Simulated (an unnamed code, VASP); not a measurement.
# InGa3As4: VASP beside the unnamed code

```xyz
8
Lattice="5.7792 0.0000 0.0000 0.0000 5.7792 0.0000 0.0000 0.0000 5.7792" Properties=species:S:1:pos:R:3 pbc="T T T"
Ga    2.8896    0.0000    0.0000
Ga    0.0000    2.8896    0.0000
Ga    0.0000    0.0000    2.8896
As    4.3895    1.3897    1.3897
As    1.3897    4.3895    1.3897
As    1.3897    1.3897    4.3895
As    4.3895    4.3895    4.3895
In    2.8896    2.8896    2.8896
```

Alike in both runs: task single point; functional PBE; k mesh 4 × 4 × 4; occupations fermi-dirac, width 0.02 eV; non-collinear spin, spin-orbit coupling.

|  | VASP | unnamed code |
| --- | --- | --- |
| version | VASP 6.6.1 | unnamed code |
| potentials or method | VASP PAW PBE potentials, release 64 (Ga_d, As, In_d) | plane waves, PAW |
| plane-wave cutoff (eV) | 500 | 420 |
| valence electrons in the cell | 72 | 112 |

```tsv
	VASP	unnamed code	unnamed code less VASP
pressure (GPa)	2.7	2.6	-0.16
```

VASP's potentials hold 72 valence electrons a cell and the unnamed code's 112, so a difference there can come from the potentials and not from the codes.

Run times:

- unnamed code: 20 s of wall time on 4 threads of an Intel Xeon 6975P-C (Granite Rapids), started by `dft run input.yaml --threads 4 --pin off --max-ram 6451MiB --backend cpu --events-out ev --progress --plain --runs-dir out`.

Each run was timed once on a shared host, so it is rough. A run may also have computed things that aren't shown. The unnamed code was a development build.
